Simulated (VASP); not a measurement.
# Al in VASP: single point with PBE

Aim: the single point of Al with PBE.

Everything below comes from runs of VASP 6.6.1. Logs are shortened: lines on timing, memory, paths and dates and some standing lists are left out, and cuts for length are marked.

## 1. The cell of the first run

The cell holds a slab with vacuum, 12 atoms: a = 5.555 Å, b = 5.555 Å, c = 27.354 Å, α = 90.00°, β = 90.00°, γ = 120.00°.

## 2. Single point, PBE

File INCAR:

```
PREC     = Accurate       # precision mode
ENCUT    = 400            # plane-wave cutoff, eV
EDIFF    = 1E-6           # SCF threshold, eV
ISMEAR   = 1              # smearing method
SIGMA    = 0.1            # smearing width, eV
LREAL    = F              # projectors in reciprocal space
LASPH    = T              # aspherical terms in the spheres
NELM     = 120            # most SCF steps
ALGO     = Normal         # electronic algorithm
ISIF     = 2              # what is computed and relaxed
LWAVE    = F              # write WAVECAR
LCHARG   = F              # write CHGCAR
LDIPOL   = T            
IDIPOL   = 3            
DIPOL    = 0.5 0.5 0.678
GGA      = PE             # functional
NBANDS   = 30             # bands
GGA_COMPAT= F            
NELMDL   = -8
```

File KPOINTS:

```
Automatic mesh
0
Gamma
  9 9 1
```

File POSCAR:

```
Al
1.0
    0.0000000292      5.5553847950      0.0000000000
   -4.8111043748     -2.7776923722      0.0000000000
    0.0000000000      0.0000000000     27.3535424918
Al
12
Direct
    0.6666666667      0.0000000000      0.6084266574
    0.6644377879      0.4954967727      0.5771805760
    0.1643923181      1.0022288787      0.5771805760
    0.1711698939      0.5022743485      0.5771805760
    0.0067548877      0.1691505139      0.6844233879
    0.0000000000      0.6666666667      0.6650440195
    0.4975161528      0.1709377072      0.6844233879
    0.4957289595      0.6599117789      0.6844233879
    0.3333333333      0.3333333333      0.7740092624
    0.3335436350      0.8330479595      0.7688846913
    0.8328376579      0.3331230317      0.7688846913
    0.8336187072      0.8338290088      0.7688846913
```

Potentials or basis: VASP PAW PBE potentials, release 64 (Al).

Command:

```
cat potpaw_PBE.64/Al/POTCAR > POTCAR
mpirun -np 1 vasp_std > vasp.out
```

OUTCAR:

```text
PREC = Accurate
   ENCUT = 400
   EDIFF = 1E-6
   ISMEAR = 1
   LREAL = F
   LASPH = T
   NELM = 120
   ISIF = 2
   GGA = PE
   NELMDL = -8

 ion  position               nearest neighbor table
   1  0.667  0.000  0.608-   5 2.65   8 2.65   7 2.65   3 2.89   2 2.89   4 2.89   4 2.92   2 2.92
                             3 2.92
   2  0.664  0.495  0.577-   3 2.76   4 2.76   3 2.80   4 2.80   1 2.89   6 2.90   1 2.92   7 3.32
                             8 3.34
   3  0.164  0.002  0.577-   4 2.76   2 2.76   4 2.80   2 2.80   1 2.89   6 2.90   1 2.92   5 3.32
                             7 3.34
   4  0.171  0.502  0.577-   3 2.76   2 2.76   3 2.80   2 2.80   1 2.89   6 2.90   1 2.92   8 3.32
                             5 3.34
   5  0.007  0.169  0.684-   1 2.65   8 2.72   7 2.72  12 2.82   6 2.82  11 2.83   6 2.83   7 2.83
                             8 2.83   9 2.91   3 3.32   4 3.34
   6  0.000  0.667  0.665-   5 2.82   7 2.82   8 2.82   8 2.83   5 2.83   7 2.83   3 2.90   4 2.90
                             2 2.90  12 3.26  11 3.26  10 3.26
   7  0.498  0.171  0.684-   1 2.65   8 2.72   5 2.72  11 2.82   6 2.82  10 2.83   6 2.83   5 2.83
                             8 2.83   9 2.91   2 3.32   3 3.34
   8  0.496  0.660  0.684-   1 2.65   7 2.72   5 2.72  10 2.82   6 2.82  12 2.83   6 2.83   5 2.83
                             7 2.83   9 2.91   4 3.32   2 3.34
   9  0.333  0.333  0.774-  12 2.78  10 2.78  11 2.78  11 2.78  10 2.78  12 2.78   8 2.91   7 2.91
                             5 2.91
  10  0.334  0.833  0.769-  11 2.78  12 2.78   9 2.78  11 2.78  12 2.78   9 2.78   8 2.82   7 2.83
                             6 3.26
  11  0.833  0.333  0.769-  12 2.78  10 2.78   9 2.78  12 2.78  10 2.78   9 2.78   7 2.82   5 2.83
                             6 3.26
  12  0.834  0.834  0.769-  11 2.78  10 2.78   9 2.78  11 2.78  10 2.78   9 2.78   5 2.82   8 2.83
                             6 3.26

  LATTYP: Found a hexagonal cell.
 ALAT       =     5.5553847950
 C/A-ratio  =     4.9237889905

  Lattice vectors:

 A1 = (   0.0000000292,   5.5553847950,   0.0000000000)
 A2 = (  -4.8111043748,  -2.7776923722,   0.0000000000)
 A3 = (   0.0000000000,   0.0000000000,  27.3535424918)

Analysis of symmetry for initial positions (statically):
=====================================================================
 Subroutine PRICEL returns:
 Original cell was already a primitive cell.

 Routine SETGRP: Setting up the symmetry group for a
 hexagonal supercell.

 Subroutine GETGRP returns: Found  3 space group operations
 (whereof  1 operations were pure point group operations)
 out of a pool of 24 trial point group operations.

The static configuration has the point symmetry C_1 .
 The point group associated with its full space group is C_3 .

Analysis of symmetry for dynamics (positions and initial velocities):
=====================================================================
 Subroutine PRICEL returns:
 Original cell was already a primitive cell.

 Routine SETGRP: Setting up the symmetry group for a
 hexagonal supercell.

 Subroutine GETGRP returns: Found  3 space group operations
 (whereof  1 operations were pure point group operations)
 out of a pool of 24 trial point group operations.

The dynamic configuration has the point symmetry C_1 .
 The point group associated with its full space group is C_3 .

 Subroutine INISYM returns: Found  3 space group operations
 (whereof  1 operations are pure point group operations),
 and found     1 'primitive' translations

----------------------------------------------------------------------------------------

                                     Primitive cell

  volume of cell :     731.0928

  direct lattice vectors                    reciprocal lattice vectors
     0.000000029  5.555384795  0.000000000    -0.103926242  0.180005533  0.000000000
    -4.811104375 -2.777692372  0.000000000    -0.207852486  0.000000001  0.000000000
     0.000000000  0.000000000 27.353542492     0.000000000  0.000000000  0.036558336

  length of vectors
     5.555384795  5.555384795 27.353542492     0.207852486  0.207852486  0.036558336

  position of ions in fractional coordinates (direct lattice)
     0.666666667  0.000000000  0.608426657
     0.664437788  0.495496773  0.577180576
     0.164392318  0.002228879  0.577180576
     0.171169894  0.502274349  0.577180576
     0.006754888  0.169150514  0.684423388
     0.000000000  0.666666667  0.665044020
[... 50 lines left out ...]
  0.000000  0.000000  0.000000      1.000000
  0.111111  0.000000  0.000000      6.000000
  0.222222  0.000000  0.000000      6.000000
  0.333333  0.000000  0.000000      6.000000
  0.444444  0.000000  0.000000      6.000000
  0.111111  0.111111  0.000000      6.000000
  0.222222  0.111111  0.000000      6.000000
 -0.222222  0.333333  0.000000      6.000000
  0.333333  0.111111  0.000000      6.000000
 -0.333333  0.444444  0.000000      6.000000
  0.444444  0.111111  0.000000      6.000000
  0.222222  0.222222  0.000000      6.000000
  0.333333  0.222222  0.000000      6.000000
 -0.333333 -0.444444  0.000000      6.000000
  0.333333  0.333333  0.000000      2.000000
   k-points           NKPTS =     15   k-points in BZ     NKDIM =     15   number of bands    NBANDS=     30
   number of dos      NEDOS =    301   number of ions     NIONS =     12
   total plane-waves  NPLWV = 233280
   dimension x,y,z NGX =    36 NGY =   36 NGZ =  180
   dimension x,y,z NGXF=    72 NGYF=   72 NGZF=  360
   ions per type =              12
   NGX,Y,Z   is equivalent  to a cutoff of  10.77, 10.77, 10.94 a.u.
   NGXF,Y,Z  is equivalent  to a cutoff of  21.55, 21.55, 21.88 a.u.
 SYSTEM =  unknown system
   PREC   = accura    normal or accurate (medium, high low for compatibility)
   ISTART =      0    job   : 0-new  1-cont  2-samecut
   ICHARG =      2    charge: 1-file 2-atom 10-const
   ISPIN  =      1    spin polarized calculation?
   LNONCOLLINEAR =      F non collinear calculations
   LSORBIT =      F    spin-orbit coupling
   LASPH  =      T    aspherical Exc in radial PAW
   ENCUT  =  400.0 eV  29.40 Ry    5.42 a.u.   9.06  9.06 44.61*2*pi/ulx,y,z
   NELM   =    120;   NELMIN=  2; NELMDL= -8     # of ELM steps
   EDIFF  = 0.1E-05   stopping-criterion for ELM
   LREAL  =      F    real-space projection
   EDIFFG = 0.1E-04   stopping-criterion for IOM
   NSW    =      0    number of steps for IOM
   IBRION =     -1    ionic relax: 0-MD 1-quasi-New 2-CG
   NFREE  =      0    steps in history (QN), initial steepest desc. (CG)
   ISIF   =      2    stress and relaxation
   ISYM   =      2    0-nonsym 1-usesym 2-fastsym
   POTIM  = 0.5000    time-step for ionic-motion
   TEBEG  =    0.0;   TEEND  =   0.0 temperature during run
   PSTRESS=    0.0 pullay stress
   NELECT =      36.0000    total number of electrons
   NUPDOWN=      -1.0000    fix difference up-down
   EMIN   =  10.00;   EMAX   =-10.00  energy-range for DOS
   EFERMI =   0.00;   METHOD = LEGACY
   ISMEAR =     1;   SIGMA  =   0.10  broadening in eV -4-tet -1-fermi 0-gaus
   EFERMI_NEDOS =   21; number of points for ismear=-14 and -15
   IALGO  =     38    algorithm
   IMIX   =      4    mixing-type and parameters
     AMIX     =   0.40;   BMIX     =  1.00
     AMIX_MAG =   1.60;   BMIX_MAG =  1.00
  volume/ion in A,a.u.               =      60.92       411.14
  Fermi-wavevector in a.u.,A,eV,Ry     =   0.600046  1.133923  4.898855  0.360056
  Thomas-Fermi vector in A             =   1.651758
   LORBIT       =      0    0 simple, 1 ext, 2 COOP (PROOUT), +10 PAW based schemes
   GGA     = PE    functional components
   LHFCALC =     F    Hartree Fock is set to
   AEXX    =    0.0000 exact exchange contribution
   IVDW    =     0    specifies the selected vdW correction
   LEPSILON=     F    determine dielectric tensor
   LRPA    =     F    only Hartree local field effects (RPA)
 non-spin polarized calculation
 Methfessel and Paxton  Order N= 1 SIGMA  =   0.10
  energy-cutoff  :      400.00
  volume of cell :      731.09
 maximum number of plane-waves:     13335
   NGX = 19   NGY = 19   NGZ = 89

 dipolmoment           0.000000      0.000000      0.045357 electrons x Angstroem

 number of electron      36.0000000 magnetization

 dipolmoment           0.000000      0.000000     -0.010059 electrons x Angstroem

 Free energy of the ion-electron system (eV)
  ---------------------------------------------------
  ext. energy  EPLUGINS =         0.00000000
  ---------------------------------------------------
  free energy    TOTEN  =       -41.52800304 eV

  energy without entropy =      -41.52561373  energy(sigma->0) =      -41.52720661

 E-fermi :  -0.7493     XC(G=0):  -3.4876

 val. band max:       -0.7714233235   @ k =   0.2222   0.2222   0.0000
 cond. band min:      -0.7020352347   @ k =   0.2222   0.2222   0.0000
 fundamental gap:      0.0693880887
 Fermi energy:        -0.7493031328

 k-point     1 :       0.0000    0.0000    0.0000
  band No.  band energies     occupation
      1     -11.2080      2.00000
      2      -9.7199      2.00000
      3      -7.6481      2.00000
      4      -5.3908      2.00000
      5      -5.0378      2.00000
      6      -5.0378      2.00000
[... 484 lines left out ...]
     29       3.1600      0.00000
     30       3.2218      0.00000

------------------------ aborting loop because EDIFF is reached ----------------------------------------

 vacuum level on the upper side and lower side of the slab       (xc-potential included)        -0.178        -0.107

  FORCE on cell =-STRESS in cart. coord.  units (eV):
  Direction    XX          YY          ZZ          XY          YZ          ZX
  --------------------------------------------------------------------------------------
  -------------------------------------------------------------------------------------
  Total       -1.4652487     -1.4652487     -1.5419127     -0.0000000     -0.0000000      0.0000000
  in kB       -3.2110674     -3.2110674     -3.3790753     -0.0000000     -0.0000000      0.0000000
  external PRESSURE =      -3.2670701 kB  Pullay stress =       0.0000000 kB

 VOLUME and BASIS-vectors are now :
 -----------------------------------------------------------------------------
  energy-cutoff  :      400.00
  volume of cell :      731.09
      direct lattice vectors                 reciprocal lattice vectors
     0.000000029  5.555384795  0.000000000    -0.103926242  0.180005533  0.000000000
    -4.811104375 -2.777692372  0.000000000    -0.207852486  0.000000001  0.000000000
     0.000000000  0.000000000 27.353542492     0.000000000  0.000000000  0.036558336

 POSITION                                       TOTAL-FORCE (eV/Angst)
 -----------------------------------------------------------------------------------
      0.00000      3.70359     16.64262         0.000000     -0.000000     -1.256062
     -2.38389      2.31487     15.78793        -0.149487      0.197812      0.397195
     -0.01072      0.90707     15.78793         0.246053      0.030553      0.397195
     -2.41649     -0.44425     15.78793        -0.096567     -0.228365      0.397195
     -0.81380     -0.43232     18.72140        -0.094325      0.140534      0.058670
     -3.20740     -1.85179     18.19131         0.000000     -0.000000      0.121678
     -0.82240      2.28908     18.72140        -0.074543     -0.151955      0.058670
     -3.17490      0.92093     18.72140         0.168869      0.011421      0.058670
     -1.60370      0.92590     21.17190         0.000000     -0.000000     -0.189403
     -4.00788     -0.46099     21.03172        -0.006353     -0.009176     -0.014603
     -1.60269      3.70142     21.03172        -0.004770      0.010090     -0.014603
     -4.01164      2.31495     21.03172         0.011123     -0.000914     -0.014603
 -----------------------------------------------------------------------------------
    total drift:                               -0.000000      0.000000      0.000050

  FREE ENERGIE OF THE ION-ELECTRON SYSTEM (eV)
  ---------------------------------------------------
  free  energy   TOTEN  =       -41.5280030441 eV

  energy  without entropy=      -41.5256137282  energy(sigma->0) =      -41.52720661

 vacuum level on the upper side and lower side of the slab         3.153         3.224
```

It took 12 min on 1 thread of Intel Xeon 8259CL, shared host; peak memory 0.57 GiB.

Results:

```yaml
Free_energy: -41.5280 eV
Largest_force: 1.256 eV/Å
Band_gap_on_the_k_mesh: zero (bands 18 and 19 overlap by 1.80 eV)
```

Forces in eV/Å, atoms in the order of the input:
```
Al   0.000  0.000 -1.256
Al  -0.149  0.198  0.397
Al   0.246  0.031  0.397
Al  -0.097 -0.228  0.397
Al  -0.094  0.141  0.059
Al   0.000  0.000  0.122
Al  -0.075 -0.152  0.059
Al   0.169  0.011  0.059
Al   0.000  0.000 -0.189
Al  -0.006 -0.009 -0.015
Al  -0.005  0.010 -0.015
Al   0.011 -0.001 -0.015
```

The gap in the log of VASP goes by the Fermi energy; the results here count the filled bands.